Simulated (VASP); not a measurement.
# SrO (Fm-3m) in VASP: single point with PBE

Aim: the single point of SrO with PBE.

Everything below comes from runs of VASP 6.6.1. Logs are shortened: lines on timing, memory, paths and dates and some standing lists are left out, and cuts for length are marked.

## 1. The cell of the first run

Symmetry: Fm-3m, No. 225, cubic system. The conventional cell has a = 5.195 Å, b = 5.195 Å, c = 5.195 Å, α = 90.00°, β = 90.00°, γ = 90.00°. Within 3.4 Å of Sr (site symmetry m-3m) lie 6 O at 2.60 Å. O (site symmetry m-3m) has 6 Sr at 2.60 Å within 3.4 Å.

## 2. Single point, PBE, non-collinear spin, zero start, spin-orbit coupling

Input file INCAR:

```
PREC     = Accurate       # precision mode
ENCUT    = 600            # plane-wave cutoff, eV
EDIFF    = 1E-6           # SCF threshold, eV
ISMEAR   = 0              # smearing method
SIGMA    = 0.02           # smearing width, eV
LREAL    = F              # projectors in reciprocal space
LASPH    = T              # aspherical terms in the spheres
NELM     = 200            # most SCF steps
ALGO     = Normal         # electronic algorithm
ISIF     = 2              # what is computed and relaxed
LWAVE    = F              # write WAVECAR
LCHARG   = T              # write CHGCAR
MAGMOM   = 0 0 0 0 0 0    # initial moments
LORBIT   = 11             # projections on sites
LSORBIT  = T              # spin-orbit coupling
GGA_COMPAT= F            
LORBMOM  = T            
GGA      = PE             # functional
LVHAR    = T            
NBANDS   = 28             # bands
```

Input file KPOINTS:

```
Automatic mesh
0
Gamma
  8 8 8
```

Input file POSCAR:

```
SrO
1.0
    0.0000000000      2.5973742693      2.5973742693
    2.5973742693      0.0000000000      2.5973742693
    2.5973742693      2.5973742693      0.0000000000
Sr O
1 1
Direct
    0.0000000000      0.0000000000      0.0000000000
    0.5000000000      0.5000000000      0.5000000000
```

Potentials or basis: VASP PAW PBE potentials, release 64 (Sr_sv, O).

Started as:

```bash
$ cat potpaw_PBE.64/Sr_sv/POTCAR potpaw_PBE.64/O/POTCAR > POTCAR
$ mpirun -np 1 vasp_ncl > vasp.out
```

OUTCAR:

```text
PREC = Accurate
   ENCUT = 600
   EDIFF = 1E-6
   ISMEAR = 0
   LREAL = F
   LASPH = T
   NELM = 200
   ISIF = 2
   LORBIT = 11
   LSORBIT = T
   GGA = PE

 ion  position               nearest neighbor table
   1  0.000  0.000  0.000-   2 2.60   2 2.60   2 2.60   2 2.60   2 2.60   2 2.60
   2  0.500  0.500  0.500-   1 2.60   1 2.60   1 2.60   1 2.60   1 2.60   1 2.60

  LATTYP: Found a face centered cubic cell.
 ALAT       =     5.1947485386

  Lattice vectors:

 A1 = (   0.0000000000,   2.5973742693,   2.5973742693)
 A2 = (   2.5973742693,   0.0000000000,   2.5973742693)
 A3 = (   2.5973742693,   2.5973742693,   0.0000000000)

Analysis of symmetry for initial positions (statically):
=====================================================================
 Subroutine PRICEL returns:
 Original cell was already a primitive cell.

 Routine SETGRP: Setting up the symmetry group for a
 face centered cubic supercell.

 Subroutine GETGRP returns: Found 48 space group operations
 (whereof 48 operations were pure point group operations)
 out of a pool of 48 trial point group operations.

The static configuration has the point symmetry O_h .

Analysis of symmetry for dynamics (positions and initial velocities):
=====================================================================
 Subroutine PRICEL returns:
 Original cell was already a primitive cell.

 Routine SETGRP: Setting up the symmetry group for a
 face centered cubic supercell.

 Subroutine GETGRP returns: Found 48 space group operations
 (whereof 48 operations were pure point group operations)
 out of a pool of 48 trial point group operations.

The dynamic configuration has the point symmetry O_h .

Analysis of structural, dynamic, and magnetic symmetry:
=====================================================================
 Subroutine PRICEL returns:
 Original cell was already a primitive cell.

 Routine SETGRP: Setting up the symmetry group for a
 face centered cubic supercell.

 Subroutine GETGRP returns: Found 48 space group operations
 (whereof 48 operations were pure point group operations)
 out of a pool of 48 trial point group operations.

The overall configuration has the point symmetry O_h .

 Subroutine INISYM returns: Found 48 space group operations
 (whereof 48 operations are pure point group operations),
 and found     1 'primitive' translations

[... 922 lines left out ...]
 -----------------------------------------------------------------------------------
    total drift:                                0.000000      0.000000      0.000000

  FREE ENERGIE OF THE ION-ELECTRON SYSTEM (eV)
  ---------------------------------------------------
  free  energy   TOTEN  =       -12.1434449449 eV

  energy  without entropy=      -12.1434449449  energy(sigma->0) =      -12.14344494

 orbital moment (x)

 # of ion     p       d       tot
 ----------------------------------------
  1         0.000  -0.000  -0.000
  2         0.000   0.000   0.000
 ----------------------------------------
            0.000  -0.000  -0.000

 orbital moment (y)

 # of ion     p       d       tot
 ----------------------------------------
  1         0.000  -0.000  -0.000
  2         0.000   0.000   0.000
 ----------------------------------------
            0.000  -0.000  -0.000

 orbital moment (z)

 # of ion     p       d       tot
 ----------------------------------------
  1         0.000   0.000   0.000
  2         0.000   0.000   0.000
 ----------------------------------------
            0.000   0.000   0.000

 Spin-Orbit-Coupling matrix elements

 Ion:    1  E_soc:     -0.1752231
 l=   1
     0.0000000    -0.0291781    -0.0291781
    -0.0291781     0.0000000    -0.0291781
    -0.0291781    -0.0291781     0.0000000
 l=   2
     0.0000000    -0.0000016     0.0000000    -0.0000016    -0.0000241
    -0.0000016     0.0000000    -0.0000181    -0.0000016    -0.0000060
     0.0000000    -0.0000181     0.0000000    -0.0000181     0.0000000
    -0.0000016    -0.0000016    -0.0000181     0.0000000    -0.0000060
    -0.0000241    -0.0000060     0.0000000    -0.0000060     0.0000000
 l=   3
     0.0000000     0.0000000     0.0000000     0.0000000     0.0000000     0.0000000     0.0000000
     0.0000000     0.0000000     0.0000000     0.0000000     0.0000000     0.0000000     0.0000000
     0.0000000     0.0000000     0.0000000     0.0000000     0.0000000     0.0000000     0.0000000
     0.0000000     0.0000000     0.0000000     0.0000000     0.0000000     0.0000000     0.0000000
     0.0000000     0.0000000     0.0000000     0.0000000     0.0000000     0.0000000     0.0000000
     0.0000000     0.0000000     0.0000000     0.0000000     0.0000000     0.0000000     0.0000000
     0.0000000     0.0000000     0.0000000     0.0000000     0.0000000     0.0000000     0.0000000

 Ion:    2  E_soc:     -0.0003160
 l=   1
     0.0000000    -0.0000527    -0.0000527
    -0.0000527     0.0000000    -0.0000527
    -0.0000527    -0.0000527     0.0000000
 l=   2
     0.0000000     0.0000000     0.0000000     0.0000000     0.0000000
     0.0000000     0.0000000     0.0000000     0.0000000     0.0000000
     0.0000000     0.0000000     0.0000000     0.0000000     0.0000000
     0.0000000     0.0000000     0.0000000     0.0000000     0.0000000
     0.0000000     0.0000000     0.0000000     0.0000000     0.0000000
 l=   3
     0.0000000     0.0000000     0.0000000     0.0000000     0.0000000     0.0000000     0.0000000
     0.0000000     0.0000000     0.0000000     0.0000000     0.0000000     0.0000000     0.0000000
     0.0000000     0.0000000     0.0000000     0.0000000     0.0000000     0.0000000     0.0000000
     0.0000000     0.0000000     0.0000000     0.0000000     0.0000000     0.0000000     0.0000000
     0.0000000     0.0000000     0.0000000     0.0000000     0.0000000     0.0000000     0.0000000
     0.0000000     0.0000000     0.0000000     0.0000000     0.0000000     0.0000000     0.0000000
     0.0000000     0.0000000     0.0000000     0.0000000     0.0000000     0.0000000     0.0000000

 total charge

# of ion       s       p       d       tot
------------------------------------------
    1        2.015   5.828   0.245   8.088
    2        1.548   3.413   0.000   4.961
--------------------------------------------------
tot          3.563   9.241   0.245  13.049

 magnetization (x)

# of ion       s       p       d       tot
------------------------------------------
    1        0.000   0.000   0.000   0.000
    2       -0.000   0.000   0.000  -0.000
--------------------------------------------------
tot         -0.000   0.000   0.000  -0.000

 magnetization (y)

# of ion       s       p       d       tot
------------------------------------------
    1        0.000  -0.000   0.000  -0.000
    2        0.000   0.000   0.000   0.000
--------------------------------------------------
tot          0.000   0.000   0.000   0.000

 magnetization (z)

# of ion       s       p       d       tot
------------------------------------------
    1       -0.000  -0.000   0.000  -0.000
    2        0.000   0.000   0.000   0.000
--------------------------------------------------
tot          0.000   0.000   0.000   0.000
```

Run time: 59 s. Hardware: 1 thread of Intel Xeon 8481C, shared host; peak memory 0.3 GiB.

What came out:

| Quantity | Value |
| --- | --- |
| Free energy | -12.1434 eV |
| Pressure | 0.4 GPa |
| Net moment | 0.00 μB per cell |
| Valence electrons inside the program's atomic spheres | Sr 8.09; O 4.96 |

Moments on the atoms (μB; x, y, z):
```
Sr  0.00 0.00 0.00
O   0.00 0.00 0.00
```
